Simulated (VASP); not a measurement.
# CoO in VASP: further runs, part 2 of 2

VASP 6.6.1. Earlier steps stand in the parts before.

## Step 4: Single point, r2SCAN

File POSCAR:

```
CoO
1.0
    3.1976457435      0.0000000000      0.0000000000
   -1.5988228718      2.7692424462      0.0000000000
    0.0000000000      0.0000000000      5.2287097100
Co O
2 2
Direct
    0.0000000000      0.0000000000      0.0034741400
    0.3333333333      0.6666666667      0.5033624100
    0.0000000000      0.0000000000      0.3716088500
    0.3333333333      0.6666666667      0.8715556000
```

File INCAR.step1:

```
SYSTEM = CoO
PREC = Accurate
ENCUT = 520
ISMEAR = 0
SIGMA = 0.02
LREAL = .False.
LASPH = .True.
NELM = 100
NBANDS = 23
GGA = PE
ALGO = Normal
EDIFF = 1E-4
LWAVE = .True.
LCHARG = .False.
```

File INCAR.step2:

```
SYSTEM = CoO
PREC = Accurate
ENCUT = 520
EDIFF = 1E-6
ISMEAR = 0
SIGMA = 0.02
LREAL = .False.
LASPH = .True.
NELM = 100
ALGO = Normal
ISIF = 2
LWAVE = .False.
LCHARG = .False.
METAGGA = R2SCAN
LMIXTAU = .True.
NBANDS = 23
ISTART = 1
```

File KPOINTS:

```
Automatic mesh
0
Gamma
  12 12 6
  0 0 0
```

Potentials or basis: VASP PAW PBE potentials, release 64 (Co, O).

On the command line:

```bash
cat potpaw_PBE.64/Co/POTCAR potpaw_PBE.64/O/POTCAR > POTCAR
cp INCAR.step1 INCAR
mpirun -np 1 vasp_std > vasp.out
cp INCAR.step2 INCAR
mpirun -np 1 vasp_std > vasp.out
```

OUTCAR:

```text
SYSTEM = CoO
   PREC = Accurate
   ENCUT = 520
   EDIFF = 1E-6
   ISMEAR = 0
   LREAL = .False.
   LASPH = .True.
   NELM = 100
   ISIF = 2
   METAGGA = R2SCAN
   ISTART = 1

 ion  position               nearest neighbor table
   1  0.000  0.000  0.003-   3 1.92   4 1.97   4 1.97   4 1.97
   2  0.333  0.667  0.503-   4 1.93   3 1.97   3 1.97   3 1.97
   3  0.000  0.000  0.372-   1 1.92   2 1.97   2 1.97   2 1.97
   4  0.333  0.667  0.872-   2 1.93   1 1.97   1 1.97   1 1.97

  LATTYP: Found a hexagonal cell.
 ALAT       =     3.1976457435
 C/A-ratio  =     1.6351747909

  Lattice vectors:

 A1 = (   3.1976457435,   0.0000000000,   0.0000000000)
 A2 = (  -1.5988228718,   2.7692424462,   0.0000000000)
 A3 = (   0.0000000000,   0.0000000000,   5.2287097100)

Analysis of symmetry for initial positions (statically):
=====================================================================
 Subroutine PRICEL returns:
 Original cell was already a primitive cell.

 Routine SETGRP: Setting up the symmetry group for a
 hexagonal supercell.

 Subroutine GETGRP returns: Found  6 space group operations
 (whereof  6 operations were pure point group operations)
 out of a pool of 24 trial point group operations.

The static configuration has the point symmetry C_3v.

Analysis of symmetry for dynamics (positions and initial velocities):
=====================================================================
 Subroutine PRICEL returns:
 Original cell was already a primitive cell.

 Routine SETGRP: Setting up the symmetry group for a
 hexagonal supercell.

 Subroutine GETGRP returns: Found  6 space group operations
 (whereof  6 operations were pure point group operations)
 out of a pool of 24 trial point group operations.

The dynamic configuration has the point symmetry C_3v.

 Subroutine INISYM returns: Found  6 space group operations
 (whereof  6 operations are pure point group operations),
 and found     1 'primitive' translations
[... 116 lines left out ...]
   IALGO  =     38    algorithm
   IMIX   =      4    mixing-type and parameters
     AMIX     =   0.40;   BMIX     =  1.00
     AMIX_MAG =   1.60;   BMIX_MAG =  1.00
  volume/ion in A,a.u.               =      11.58        78.11
  Fermi-wavevector in a.u.,A,eV,Ry     =   1.416620  2.677023 27.304329  2.006812
  Thomas-Fermi vector in A             =   2.537935
   LORBIT       =      0    0 simple, 1 ext, 2 COOP (PROOUT), +10 PAW based schemes
   METAGGA = R2SCAN    functional components
   LHFCALC =     F    Hartree Fock is set to
   AEXX    =    0.0000 exact exchange contribution
   IVDW    =     0    specifies the selected vdW correction
   LEPSILON=     F    determine dielectric tensor
   LRPA    =     F    only Hartree local field effects (RPA)
 non-spin polarized calculation
 Gauss-broadening in eV      SIGMA  =   0.02
  energy-cutoff  :      520.00
  volume of cell :       46.30
 maximum number of plane-waves:      1272
   NGX = 11   NGY = 11   NGZ = 19

 number of electron      30.0000009 magnetization

 Free energy of the ion-electron system (eV)
  ---------------------------------------------------
  ext. energy  EPLUGINS =         0.00000000
  ---------------------------------------------------
  free energy    TOTEN  =       -39.95032381 eV

  energy without entropy =      -39.94891209  energy(sigma->0) =      -39.94961795

 E-fermi :   5.8656     XC(G=0): -11.8301

 val. band max:        5.8571456751   @ k =   0.2500   0.1667   0.3333
 cond. band min:       5.8744465802   @ k =  -0.1667   0.4167   0.1667
 fundamental gap:      0.0173009051
 Fermi energy:         5.8656287046

 k-point     1 :       0.0000    0.0000    0.0000
  band No.  band energies     occupation
      1     -15.5976      2.00000
      2     -15.0192      2.00000
      3      -1.4969      2.00000
      4      -0.2558      2.00000
      5      -0.1035      2.00000
      6      -0.1035      2.00000
[... 613 lines left out ...]
     22      17.6687      0.00000
     23      19.6356      0.00000

 [... further k-points ...]

------------------------ aborting loop because EDIFF is reached ----------------------------------------

  FORCE on cell =-STRESS in cart. coord.  units (eV):
  Direction    XX          YY          ZZ          XY          YZ          ZX
  --------------------------------------------------------------------------------------
  -------------------------------------------------------------------------------------
  Total       -6.4893042     -6.4893042     -4.3914459      0.0000000      0.0000000      0.0000000
  in kB     -224.5550640   -224.5550640   -151.9610415      0.0000000      0.0000000      0.0000000
  external PRESSURE =    -200.3570565 kB  Pullay stress =       0.0000000 kB

 VOLUME and BASIS-vectors are now :
 -----------------------------------------------------------------------------
  energy-cutoff  :      520.00
  volume of cell :       46.30
      direct lattice vectors                 reciprocal lattice vectors
     3.197645743  0.000000000  0.000000000     0.312730077  0.180554794  0.000000000
    -1.598822872  2.769242446  0.000000000     0.000000000  0.361109588  0.000000000
     0.000000000  0.000000000  5.228709710     0.000000000  0.000000000  0.191251773

 POSITION                                       TOTAL-FORCE (eV/Angst)
 -----------------------------------------------------------------------------------
      0.00000      0.00000      0.01817         0.000000     -0.000000     -0.094843
     -0.00000      1.84616      2.63194         0.000000     -0.000000     -0.093474
      0.00000      0.00000      1.94303        -0.000000      0.000000      0.092895
     -0.00000      1.84616      4.55711        -0.000000      0.000000      0.095422
 -----------------------------------------------------------------------------------
    total drift:                               -0.000000     -0.000001      0.041036

  FREE ENERGIE OF THE ION-ELECTRON SYSTEM (eV)
  ---------------------------------------------------
  free  energy   TOTEN  =       -39.9503238069 eV

  energy  without entropy=      -39.9489120941  energy(sigma->0) =      -39.94961795
```

OSZICAR.step1:

```text
N       E                     dE             d eps       ncg     rms          rms(c)
DAV:   1     0.247954655843E+03    0.24795E+03   -0.13917E+04  4616   0.152E+03
DAV:   2    -0.329976074980E+01   -0.25125E+03   -0.22891E+03  4761   0.340E+02
DAV:   3    -0.302661358463E+02   -0.26966E+02   -0.25680E+02  5573   0.128E+02
DAV:   4    -0.309212497777E+02   -0.65511E+00   -0.65363E+00  5118   0.218E+01
DAV:   5    -0.309415932805E+02   -0.20344E-01   -0.20342E-01  6580   0.349E+00    0.202E+01
DAV:   6    -0.332280839486E+02   -0.22865E+01   -0.57993E+01  6171   0.106E+02    0.291E+01
DAV:   7    -0.256589349148E+02    0.75691E+01   -0.21531E+01  5204   0.102E+02    0.683E+00
DAV:   8    -0.257967639325E+02   -0.13783E+00   -0.28074E+00  5659   0.135E+01    0.319E+00
DAV:   9    -0.269525109751E+02   -0.11557E+01   -0.41618E+00  6753   0.257E+01    0.185E+01
DAV:  10    -0.257989558819E+02    0.11536E+01   -0.40088E+00  6498   0.199E+01    0.665E-01
DAV:  11    -0.257758380782E+02    0.23118E-01   -0.41926E-02  5667   0.272E+00    0.403E-01
DAV:  12    -0.257755299180E+02    0.30816E-03   -0.37610E-03  6972   0.589E-01    0.110E-01
DAV:  13    -0.257756235796E+02   -0.93662E-04   -0.20687E-04  3586   0.198E-01
   1 F= -.25775624E+02 E0= -.25774745E+02  d E =-.175779E-02
```

It took 7.7 min on 1 thread of Intel Xeon 8259CL, shared host; peak memory 0.23 GiB.

What came out:

```
Free energy            : -39.9503 eV
Pressure               : -20.0 GPa
Largest force          : 0.095 eV/Å
Band gap on the k mesh : zero (bands 15 and 16 overlap by 1.39 eV)
```

Forces in eV/Å, atoms in the order of the input:
```
Co   0.000  0.000 -0.095
Co   0.000  0.000 -0.093
O    0.000  0.000  0.093
O    0.000  0.000  0.095
```

Caveat: the cell stands under tension; the PAW data sets were made with another functional, which shifts forces and pressure a little; the run has no spin polarisation; semilocal functionals often make such compounds metallic where correlation or magnetic order opens a gap, which also shifts bond lengths. With open d or f shells a metallic result of r2SCAN can be an artefact of self-interaction; +U or a hybrid may open a gap.
